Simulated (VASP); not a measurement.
# InSe in VASP: single point with PBEsol+D4

Aim: the single point of InSe with PBEsol+D4.

Everything below comes from runs of VASP 6.6.1. Logs are shortened: lines on timing, memory, paths and dates and some standing lists are left out, and cuts for length are marked.

**1. The cell of the first run**

The cell holds a slab with vacuum, 4 atoms: a = 3.966 Å, b = 3.966 Å, c = 26.238 Å, α = 90.00°, β = 90.00°, γ = 120.00°.

**2. Single point, PBEsol+D4**

INCAR reads:

```
SYSTEM = InSe
PREC = Accurate
ENCUT = 400
EDIFF = 1E-6
ISMEAR = 0
SIGMA = 0.04
LREAL = .FALSE.
LASPH = .TRUE.
NELM = 120
ALGO = Normal
ISIF = 2
LWAVE = .FALSE.
LCHARG = .FALSE.
LDIPOL = .TRUE.
IDIPOL = 3
DIPOL = 0.5 0.5 0.617
GGA = PS
IVDW = 13
NBANDS = 27
GGA_COMPAT = .FALSE.
NELMDL = -8
```

KPOINTS reads:

```
Automatic mesh
0
G
  12 12 1
  0 0 0
```

POSCAR reads:

```
InSe
1.0
    3.9664111042      0.0000000000      0.0000000000
   -1.9832055521      3.4350127781      0.0000000000
    0.0000000000      0.0000000000     26.2376958681
Se In
2 2
Direct
    1.0000000000      0.6666666667      0.5134678636
    1.0000000000      0.6666666667      0.7197273863
    0.6666666667      1.0000000000      0.5648328600
    0.6666666667      1.0000000000      0.6704189828
```

Potentials or basis: VASP PAW PBE potentials, release 64 (Se, In_d).

On the command line:

```console
cat potpaw_PBE.64/Se/POTCAR potpaw_PBE.64/In_d/POTCAR > POTCAR
mpirun -np 1 vasp_std > vasp.out
```

OUTCAR:

```text
SYSTEM = InSe
   PREC = Accurate
   ENCUT = 400
   EDIFF = 1E-6
   ISMEAR = 0
   LREAL = .FALSE.
   LASPH = .TRUE.
   NELM = 120
   ISIF = 2
   GGA = PS
   IVDW = 13
   NELMDL = -8

 ion  position               nearest neighbor table
   1  0.000  0.667  0.513-   3 2.66   3 2.66   3 2.66
   2  0.000  0.667  0.720-   4 2.63   4 2.63   4 2.63
   3  0.667  0.000  0.565-   1 2.66   1 2.66   1 2.66   4 2.77
   4  0.667  0.000  0.670-   2 2.63   2 2.63   2 2.63   3 2.77

  LATTYP: Found a hexagonal cell.
 ALAT       =     3.9664111042
 C/A-ratio  =     6.6149713630

  Lattice vectors:

 A1 = (   3.9664111042,   0.0000000000,   0.0000000000)
 A2 = (  -1.9832055521,   3.4350127781,   0.0000000000)
 A3 = (   0.0000000000,   0.0000000000,  26.2376958681)

Analysis of symmetry for initial positions (statically):
=====================================================================
 Subroutine PRICEL returns:
 Original cell was already a primitive cell.

 Routine SETGRP: Setting up the symmetry group for a
 hexagonal supercell.

 Subroutine GETGRP returns: Found  6 space group operations
 (whereof  1 operations were pure point group operations)
 out of a pool of 24 trial point group operations.

The static configuration has the point symmetry C_1 .
 The point group associated with its full space group is C_3v.

Analysis of symmetry for dynamics (positions and initial velocities):
=====================================================================
 Subroutine PRICEL returns:
 Original cell was already a primitive cell.

 Routine SETGRP: Setting up the symmetry group for a
 hexagonal supercell.

 Subroutine GETGRP returns: Found  6 space group operations
 (whereof  1 operations were pure point group operations)
 out of a pool of 24 trial point group operations.

The dynamic configuration has the point symmetry C_1 .
 The point group associated with its full space group is C_3v.

 Subroutine INISYM returns: Found  6 space group operations
 (whereof  1 operations are pure point group operations),
 and found     1 'primitive' translations

----------------------------------------------------------------------------------------

                                     Primitive cell

  volume of cell :     357.4800

  direct lattice vectors                    reciprocal lattice vectors
[... 89 lines left out ...]
   IBRION =     -1    ionic relax: 0-MD 1-quasi-New 2-CG
   NFREE  =      0    steps in history (QN), initial steepest desc. (CG)
   ISIF   =      2    stress and relaxation
   ISYM   =      2    0-nonsym 1-usesym 2-fastsym
   POTIM  = 0.5000    time-step for ionic-motion
   TEBEG  =    0.0;   TEEND  =   0.0 temperature during run
   PSTRESS=    0.0 pullay stress
   NELECT =      38.0000    total number of electrons
   NUPDOWN=      -1.0000    fix difference up-down
   EMIN   =  10.00;   EMAX   =-10.00  energy-range for DOS
   EFERMI =   0.00;   METHOD = LEGACY
   ISMEAR =     0;   SIGMA  =   0.04  broadening in eV -4-tet -1-fermi 0-gaus
   EFERMI_NEDOS =   21; number of points for ismear=-14 and -15
   IALGO  =     38    algorithm
   IMIX   =      4    mixing-type and parameters
     AMIX     =   0.40;   BMIX     =  1.00
     AMIX_MAG =   1.60;   BMIX_MAG =  1.00
  volume/ion in A,a.u.               =      89.37       603.10
  Fermi-wavevector in a.u.,A,eV,Ry     =   0.775506  1.465495  8.182684  0.601410
  Thomas-Fermi vector in A             =   1.877788
   LORBIT       =      0    0 simple, 1 ext, 2 COOP (PROOUT), +10 PAW based schemes
   GGA     = PS    functional components
   LHFCALC =     F    Hartree Fock is set to
   AEXX    =    0.0000 exact exchange contribution
   IVDW    =    13    specifies the selected vdW correction
   LEPSILON=     F    determine dielectric tensor
   LRPA    =     F    only Hartree local field effects (RPA)
 non-spin polarized calculation
 Gauss-broadening in eV      SIGMA  =   0.04
  energy-cutoff  :      400.00
  volume of cell :      357.48
 maximum number of plane-waves:      6547
 NGX is ok and might be reduce to    28
   NGX = 13   NGY = 13   NGZ = 85

 number of electron      38.0000010 magnetization

 dipolmoment           0.000000      0.000000     -0.008982 electrons x Angstroem

 Free energy of the ion-electron system (eV)
  ---------------------------------------------------
  ext. energy  EPLUGINS =         0.00000000
  ---------------------------------------------------
  free energy    TOTEN  =       -15.54652851 eV

  energy without entropy =      -15.54652851  energy(sigma->0) =      -15.54652851

 E-fermi :  -2.8761     XC(G=0):  -3.3246

 val. band max:       -3.0921873147   @ k =   0.1667   0.0000   0.0000
 cond. band min:      -1.2797230438   @ k =   0.0000   0.0000   0.0000
 fundamental gap:      1.8124642708
 Fermi energy:        -2.8761340232

 k-point     1 :       0.0000    0.0000    0.0000
  band No.  band energies     occupation
      1     -16.9770      2.00000
      2     -16.7935      2.00000
      3     -16.7935      2.00000
      4     -16.7086      2.00000
      5     -16.7086      2.00000
      6     -16.6356      2.00000
[... 559 lines left out ...]
     26       4.8043      0.00000
     27       5.1575      0.00000

------------------------ aborting loop because EDIFF is reached ----------------------------------------

 vacuum level on the upper side and lower side of the slab       (xc-potential included)        -0.192        -0.079

  DFT-D4 for vdW energy calculation

  Edisp (eV):   -0.54122

  FORCE on cell =-STRESS in cart. coord.  units (eV):
  Direction    XX          YY          ZZ          XY          YZ          ZX
  --------------------------------------------------------------------------------------
  -------------------------------------------------------------------------------------
  Total      -0.36747    -0.36747    -0.67837    -0.00000     0.00000     0.00000
  in kB      -1.64695    -1.64695    -3.04036    -0.00000     0.00000     0.00000
  external pressure =       -2.11 kB  Pullay stress =        0.00 kB

 VOLUME and BASIS-vectors are now :
 -----------------------------------------------------------------------------
  energy-cutoff  :      400.00
  volume of cell :      357.48
      direct lattice vectors                 reciprocal lattice vectors
     3.966411104  0.000000000  0.000000000     0.252117084  0.145559866  0.000000000
    -1.983205552  3.435012778  0.000000000     0.000000000  0.291119732  0.000000000
     0.000000000  0.000000000 26.237695868     0.000000000  0.000000000  0.038113103

 POSITION                                       TOTAL-FORCE (eV/Angst)
 -----------------------------------------------------------------------------------
     -1.32214      2.29001     13.47221        -0.000000      0.000000      0.359444
     -1.32214      2.29001     18.88399        -0.000000      0.000000      0.019129
      2.64427      0.00000     14.81991        -0.000000     -0.000000     -0.297503
      2.64427      0.00000     17.59025         0.000000      0.000000     -0.081070
 -----------------------------------------------------------------------------------
    total drift:                               -0.000237      0.000002      0.002154

  FREE ENERGIE OF THE ION-ELECTRON SYSTEM (eV)
  ---------------------------------------------------
  free  energy   TOTEN  =       -16.0877522563 eV

  energy  without entropy=      -16.0877522563  energy(sigma->0) =      -16.08775226

 vacuum level on the upper side and lower side of the slab         2.802         2.919
```

Wall time 5.1 min (1 thread of Intel Xeon 8481C, shared host); peak memory 0.42 GiB.

What came out:

```
Free energy                : -16.0878 eV
Largest force              : 0.359 eV/Å
Band gap on the k mesh     : 1.81 eV (least direct gap 1.89 eV)
Dispersion energy per atom : -0.135 eV
```

Forces in eV/Å, atoms in the order of the input:
```
Se   0.000  0.000  0.359
Se   0.000  0.000  0.019
In   0.000  0.000 -0.298
In   0.000  0.000 -0.081
```

Levels at points of the mesh, in eV from the valence-band top:
```tsv
k point	band 15	band 16	band 17	band 18	band 19	band 20	band 21	band 22	band 23	band 24
(0.00, 0.00, 0.00)	-0.34	-0.34	-0.11	-0.11	-0.08	1.81	3.02	5.29	5.29	5.71
(0.50, 0.00, 0.00)	-2.51	-1.52	-1.42	-1.12	-0.93	2.34	2.44	4.20	4.58	5.39
```

Caveat: the PAW data sets were made with another functional, which shifts forces and pressure a little; spin-orbit coupling is left out, which moves the levels of the heavy elements.
